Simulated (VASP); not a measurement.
# NaAl2O3 (I4/mmm) in VASP: single point with PBE

Aim: the single point of NaAl2O3 with PBE.

All numbers are computed with VASP 6.6.1; they aren't measurements. Logs are shortened: lines on timing, memory, paths and dates and some standing lists are left out, and cuts for length are marked.

### 1 The cell of the first run

The structure is tetragonal, space group I4/mmm (No. 139). The conventional cell has a = 3.723 Å, b = 3.723 Å, c = 10.071 Å, α = 90.00°, β = 90.00°, γ = 90.00°. Na (site symmetry 4/mmm) has 12 O at 2.63 to 3.13 Å and 10 Al at 3.19 to 3.24 Å within 3.5 Å. Al (site symmetry 4mm) has 5 O at 1.80 to 2.00 Å within 2.4 Å. Within 2.7 Å of O (site symmetry -4m2) lie 4 Al at 2.00 Å and 4 O at 2.63 Å. Within 2.4 Å of O (site symmetry 4/mmm) lie 2 Al at 1.80 Å.

The cell was generated, and may not be a known phase.

### 2 Single point, PBE

Input file INCAR:

```
SYSTEM = NaAl2O3
PREC = Accurate ; ENCUT = 600
EDIFF = 1E-6 ; ISMEAR = 0
SIGMA = 0.1 ; LREAL = .False.
LASPH = .True. ; NELM = 120
ALGO = Normal ; ISIF = 2
LWAVE = .False. ; LCHARG = .False.
GGA = PE ; NBANDS = 24
GGA_COMPAT = .False.
```

Input file KPOINTS:

```
Automatic mesh
0
Gamma
  6 6 6
  0 0 0
```

Input file POSCAR:

```
NaAl2O3
1.0
   -1.8614263228      1.8614263228      5.0353586969
    1.8614263228     -1.8614263228      5.0353586969
    1.8614263228      1.8614263228     -5.0353586969
Na Al O
1 2 3
Direct
    0.5000000000      0.5000000000      0.0000000000
    0.8216689432      0.8216689432      0.0000000000
    0.1783310568      0.1783310568      0.0000000000
    0.2500000000      0.7500000000      0.5000000000
    0.7500000000      0.2500000000      0.5000000000
    0.0000000000      0.0000000000      0.0000000000
```

Potentials or basis: VASP PAW PBE potentials, release 64 (Na_pv, Al, O).

Command:

```console
> cat potpaw_PBE.64/Na_pv/POTCAR potpaw_PBE.64/Al/POTCAR potpaw_PBE.64/O/POTCAR > POTCAR
> mpirun -np 1 vasp_std > vasp.out
```

OUTCAR:

```text
SYSTEM = NaAl2O3
   PREC = Accurate
   ENCUT = 600
   EDIFF = 1E-6
   ISMEAR = 0
   LREAL = .False.
   LASPH = .True.
   NELM = 120
   ISIF = 2
   GGA = PE

 ion  position               nearest neighbor table
   1  0.500  0.500  0.000-
   2  0.822  0.822  0.000-   6 1.80   5 2.00   4 2.00   5 2.00   4 2.00   3 3.00   3 3.00   3 3.00
                             3 3.00
   3  0.178  0.178  0.000-   6 1.80   4 2.00   5 2.00   4 2.00   5 2.00   2 3.00   2 3.00   2 3.00
                             2 3.00
   4  0.250  0.750  0.500-   2 2.00   3 2.00   2 2.00   3 2.00
   5  0.750  0.250  0.500-   2 2.00   3 2.00   2 2.00   3 2.00
   6  0.000  0.000  0.000-   2 1.80   3 1.80

  LATTYP: Found a body centered tetragonal cell.
 ALAT       =     3.7228526456
 C/A-ratio  =     2.7051077097

  Lattice vectors:

 A1 = (  -1.8614263228,   1.8614263228,   5.0353586969)
 A2 = (   1.8614263228,  -1.8614263228,   5.0353586969)
 A3 = (   1.8614263228,   1.8614263228,  -5.0353586969)

Analysis of symmetry for initial positions (statically):
=====================================================================
 Subroutine PRICEL returns:
 Original cell was already a primitive cell.

 Routine SETGRP: Setting up the symmetry group for a
 body centered tetragonal supercell.

 Subroutine GETGRP returns: Found 16 space group operations
 (whereof 16 operations were pure point group operations)
 out of a pool of 16 trial point group operations.

The static configuration has the point symmetry D_4h.

Analysis of symmetry for dynamics (positions and initial velocities):
=====================================================================
 Subroutine PRICEL returns:
 Original cell was already a primitive cell.

 Routine SETGRP: Setting up the symmetry group for a
 body centered tetragonal supercell.

 Subroutine GETGRP returns: Found 16 space group operations
 (whereof 16 operations were pure point group operations)
 out of a pool of 16 trial point group operations.

The dynamic configuration has the point symmetry D_4h.

 Subroutine INISYM returns: Found 16 space group operations
 (whereof 16 operations are pure point group operations),
 and found     1 'primitive' translations

----------------------------------------------------------------------------------------

                                     Primitive cell

  volume of cell :      69.7882

  direct lattice vectors                    reciprocal lattice vectors
    -1.861426323  1.861426323  5.035358697     0.000000000  0.268611222  0.099297792
     1.861426323 -1.861426323  5.035358697     0.268611222  0.000000000  0.099297792
     1.861426323  1.861426323 -5.035358697     0.268611222  0.268611222  0.000000000

  length of vectors
     5.681958563  5.681958563  5.681958563     0.286377444  0.286377444  0.379873634

  position of ions in fractional coordinates (direct lattice)
     0.500000000  0.500000000  0.000000000
     0.821668943  0.821668943  0.000000000
     0.178331057  0.178331057  0.000000000
     0.250000000  0.750000000  0.500000000
     0.750000000  0.250000000  0.500000000
     0.000000000  0.000000000  0.000000000

  ion indices of the primitive-cell ions
   primitive index   ion index
                 1           1
                 2           2
                 3           3
                 4           4
                 5           5
                 6           6

----------------------------------------------------------------------------------------

 KPOINTS: Automatic mesh

Automatic generation of k-mesh.
 Grid dimensions read from file:
 generate k-points for:    6    6    6

 Generating k-lattice:

  Cartesian coordinates                     Fractional coordinates (reciprocal lattice)
     0.000000000  0.044768537  0.016549632     0.166666667  0.000000000  0.000000000
     0.044768537  0.000000000  0.016549632     0.000000000  0.166666667  0.000000000
     0.044768537  0.044768537  0.000000000     0.000000000  0.000000000  0.166666667

  Length of vectors
     0.047729574  0.047729574  0.063312272

  Shift w.r.t. Gamma in fractional coordinates (k-lattice)
     0.000000000  0.000000000  0.000000000

 Subroutine IBZKPT returns following result:
 ===========================================

 Found     30 irreducible k-points:

 Following reciprocal coordinates:
            Coordinates               Weight
  0.000000  0.000000  0.000000      1.000000
  0.166667  0.000000 -0.000000      8.000000
  0.333333  0.000000  0.000000      8.000000
  0.500000  0.000000 -0.000000      4.000000
  0.166667  0.166667  0.000000      8.000000
  0.333333  0.166667 -0.000000     16.000000
[... 16 lines left out ...]
 -0.333333 -0.333333  0.166667      8.000000
 -0.166667 -0.333333  0.166667      8.000000
 [... further k-points ...]
   k-points           NKPTS =     30   k-points in BZ     NKDIM =     30   number of bands    NBANDS=     24
   number of dos      NEDOS =    301   number of ions     NIONS =      6
   total plane-waves  NPLWV = 110592
   dimension x,y,z NGX =    48 NGY =   48 NGZ =   48
   dimension x,y,z NGXF=    96 NGYF=   96 NGZF=   96
   ions per type =               1   2   3
   NGX,Y,Z   is equivalent  to a cutoff of  14.04, 14.04, 14.04 a.u.
   NGXF,Y,Z  is equivalent  to a cutoff of  28.09, 28.09, 28.09 a.u.
 SYSTEM =  NaAl2O3
   PREC   = accura    normal or accurate (medium, high low for compatibility)
   ISTART =      0    job   : 0-new  1-cont  2-samecut
   ICHARG =      2    charge: 1-file 2-atom 10-const
   ISPIN  =      1    spin polarized calculation?
   LNONCOLLINEAR =      F non collinear calculations
   LSORBIT =      F    spin-orbit coupling
   LASPH  =      T    aspherical Exc in radial PAW
   ENCUT  =  600.0 eV  44.10 Ry    6.64 a.u.  11.35 11.35 11.35*2*pi/ulx,y,z
   NELM   =    120;   NELMIN=  2; NELMDL= -5     # of ELM steps
   EDIFF  = 0.1E-05   stopping-criterion for ELM
   LREAL  =      F    real-space projection
   EDIFFG = 0.1E-04   stopping-criterion for IOM
   NSW    =      0    number of steps for IOM
   IBRION =     -1    ionic relax: 0-MD 1-quasi-New 2-CG
   NFREE  =      0    steps in history (QN), initial steepest desc. (CG)
   ISIF   =      2    stress and relaxation
   ISYM   =      2    0-nonsym 1-usesym 2-fastsym
   POTIM  = 0.5000    time-step for ionic-motion
   TEBEG  =    0.0;   TEEND  =   0.0 temperature during run
   PSTRESS=    0.0 pullay stress
   NELECT =      31.0000    total number of electrons
   NUPDOWN=      -1.0000    fix difference up-down
   EMIN   =  10.00;   EMAX   =-10.00  energy-range for DOS
   EFERMI =   0.00;   METHOD = LEGACY
   ISMEAR =     0;   SIGMA  =   0.10  broadening in eV -4-tet -1-fermi 0-gaus
   EFERMI_NEDOS =   21; number of points for ismear=-14 and -15
   IALGO  =     38    algorithm
   IMIX   =      4    mixing-type and parameters
     AMIX     =   0.40;   BMIX     =  1.00
     AMIX_MAG =   1.60;   BMIX_MAG =  1.00
  volume/ion in A,a.u.               =      11.63        78.49
  Fermi-wavevector in a.u.,A,eV,Ry     =   1.249112  2.360479 21.228907  1.560281
  Thomas-Fermi vector in A             =   2.383168
   LORBIT       =      0    0 simple, 1 ext, 2 COOP (PROOUT), +10 PAW based schemes
   GGA     = PE    functional components
   LHFCALC =     F    Hartree Fock is set to
   AEXX    =    0.0000 exact exchange contribution
   IVDW    =     0    specifies the selected vdW correction
   LEPSILON=     F    determine dielectric tensor
   LRPA    =     F    only Hartree local field effects (RPA)
 non-spin polarized calculation
 Gauss-broadening in eV      SIGMA  =   0.10
  energy-cutoff  :      600.00
  volume of cell :       69.79
 maximum number of plane-waves:      2368
 NGX is ok and might be reduce to    48

 number of electron      30.9999994 magnetization

 Free energy of the ion-electron system (eV)
  ---------------------------------------------------
  ext. energy  EPLUGINS =         0.00000000
  ---------------------------------------------------
  free energy    TOTEN  =       -36.53620115 eV

  energy without entropy =      -36.53157339  energy(sigma->0) =      -36.53388727

 E-fermi :   8.5834     XC(G=0): -10.1751

 val. band max:        8.5269512066   @ k =  -0.1667   0.5000   0.1667
 cond. band min:       8.6028106433   @ k =  -0.1667  -0.1667   0.1667
 fundamental gap:      0.0758594367
 Fermi energy:         8.5834257322

 k-point     1 :       0.0000    0.0000    0.0000
  band No.  band energies     occupation
      1     -18.0122      2.00000
      2     -17.9095      2.00000
      3     -17.9095      2.00000
      4     -15.1811      2.00000
      5     -13.0622      2.00000
      6     -12.9265      2.00000
[... 16 lines left out ...]
     23      14.6585      0.00000
     24      14.6585      0.00000

 k-point     2 :       0.1667    0.0000   -0.0000
  band No.  band energies     occupation
      1     -18.0120      2.00000
      2     -17.9197      2.00000
      3     -17.9087      2.00000
      4     -15.0418      2.00000
      5     -13.2034      2.00000
      6     -12.9169      2.00000
[... 16 lines left out ...]
     23      14.7726      0.00000
     24      14.8762      0.00000

 k-point     3 :       0.3333    0.0000    0.0000
  band No.  band energies     occupation
      1     -18.0113      2.00000
      2     -17.9397      2.00000
      3     -17.9069      2.00000
      4     -14.6589      2.00000
      5     -13.5936      2.00000
      6     -12.8973      2.00000
[... 16 lines left out ...]
     23      15.1696      0.00000
     24      15.3153      0.00000

 k-point     4 :       0.5000    0.0000   -0.0000
  band No.  band energies     occupation
      1     -18.0108      2.00000
      2     -17.9494      2.00000
      3     -17.9060      2.00000
      4     -14.1429      2.00000
      5     -14.1150      2.00000
      6     -12.8872      2.00000
[... 16 lines left out ...]
     23      15.4636      0.00000
     24      15.5520      0.00000

 k-point     5 :       0.1667    0.1667    0.0000
  band No.  band energies     occupation
      1     -18.0122      2.00000
      2     -17.9209      2.00000
      3     -17.9148      2.00000
      4     -14.9048      2.00000
      5     -13.3132      2.00000
      6     -12.9232      2.00000
[... 16 lines left out ...]
     23      14.7643      0.00000
     24      15.5265      0.00000

 k-point     6 :       0.3333    0.1667   -0.0000
  band No.  band energies     occupation
      1     -18.0111      2.00000
      2     -17.9363      2.00000
      3     -17.9138      2.00000
      4     -14.5509      2.00000
      5     -13.6312      2.00000
      6     -12.9130      2.00000
[... 16 lines left out ...]
     23      14.6743      0.00000
     24      15.3457      0.00000
[... 379 lines left out ...]
 k-point    21 :      -0.3333    0.5000    0.1667
  band No.  band energies     occupation
      1     -18.0124      2.00000
      2     -17.9361      2.00000
      3     -17.9138      2.00000
      4     -14.5281      2.00000
      5     -13.6363      2.00000
      6     -12.9399      2.00000
[... 16 lines left out ...]
     23      14.7340      0.00000
     24      15.0950      0.00000

 k-point    22 :      -0.1667    0.5000    0.1667
  band No.  band energies     occupation
      1     -18.0131      2.00000
      2     -17.9395      2.00000
      3     -17.9069      2.00000
      4     -14.6298      2.00000
      5     -13.6042      2.00000
      6     -12.9274      2.00000
[... 16 lines left out ...]
     23      15.5714      0.00000
     24      15.5901      0.00000

 k-point    23 :      -0.3333   -0.3333    0.1667
  band No.  band energies     occupation
      1     -18.0152      2.00000
      2     -17.9206      2.00000
      3     -17.9150      2.00000
      4     -14.8710      2.00000
      5     -13.3138      2.00000
      6     -12.9732      2.00000
[... 16 lines left out ...]
     23      14.9187      0.00000
     24      15.7117      0.00000

 k-point    24 :      -0.1667   -0.3333    0.1667
  band No.  band energies     occupation
      1     -18.0150      2.00000
      2     -17.9197      2.00000
      3     -17.9087      2.00000
      4     -15.0105      2.00000
      5     -13.2059      2.00000
      6     -12.9619      2.00000
[... 16 lines left out ...]
     23      15.3039      0.00000
     24      15.3380      0.00000

 [... further k-points ...]
[... 5 lines left out ...]
  --------------------------------------------------------------------------------------
  -------------------------------------------------------------------------------------
  Total       -0.1855520     -0.1855520      0.3742997      0.0000000     -0.0000000      0.0000000
  in kB       -4.2598470     -4.2598470      8.5930624      0.0000000     -0.0000000      0.0000000
  external PRESSURE =       0.0244561 kB  Pullay stress =       0.0000000 kB

 VOLUME and BASIS-vectors are now :
 -----------------------------------------------------------------------------
  energy-cutoff  :      600.00
  volume of cell :       69.79
      direct lattice vectors                 reciprocal lattice vectors
    -1.861426323  1.861426323  5.035358697     0.000000000  0.268611222  0.099297792
     1.861426323 -1.861426323  5.035358697     0.268611222  0.000000000  0.099297792
     1.861426323  1.861426323 -5.035358697     0.268611222  0.268611222  0.000000000

 POSITION                                       TOTAL-FORCE (eV/Angst)
 -----------------------------------------------------------------------------------
      0.00000      0.00000      5.03536         0.000000      0.000000      0.000000
      0.00000      0.00000      8.27480        -0.000000     -0.000000      0.071610
      0.00000      0.00000      1.79592        -0.000000     -0.000000     -0.071610
      1.86143     -0.00000      2.51768         0.000000      0.000000      0.000000
     -0.00000      1.86143      2.51768         0.000000      0.000000      0.000000
      0.00000      0.00000      0.00000         0.000000      0.000000      0.000000
 -----------------------------------------------------------------------------------
    total drift:                                0.000000     -0.000000      0.000000

  FREE ENERGIE OF THE ION-ELECTRON SYSTEM (eV)
  ---------------------------------------------------
  free  energy   TOTEN  =       -36.5362011465 eV

  energy  without entropy=      -36.5315733875  energy(sigma->0) =      -36.53388727
```

It took 1.8 min on 1 thread of Intel Xeon (Emerald Rapids), shared host; peak memory 0.33 GiB.

What came out:

```
Free energy            : -36.5362 eV
Pressure               : 0.0 GPa
Largest force          : 0.072 eV/Å
Band gap on the k mesh : zero (an odd number of electrons rules out a gap without spin polarisation)
```

Forces in eV/Å, atoms in the order of the input:
```
Na   0.000  0.000  0.000
Al   0.000  0.000  0.072
Al   0.000  0.000 -0.072
O    0.000  0.000  0.000
O    0.000  0.000  0.000
O    0.000  0.000  0.000
```

Caveat: an odd number of electrons without spin polarisation forces a metal; a magnetic or distorted state may lie lower.

The gap in the log of VASP goes by the Fermi energy; the results here count the filled bands.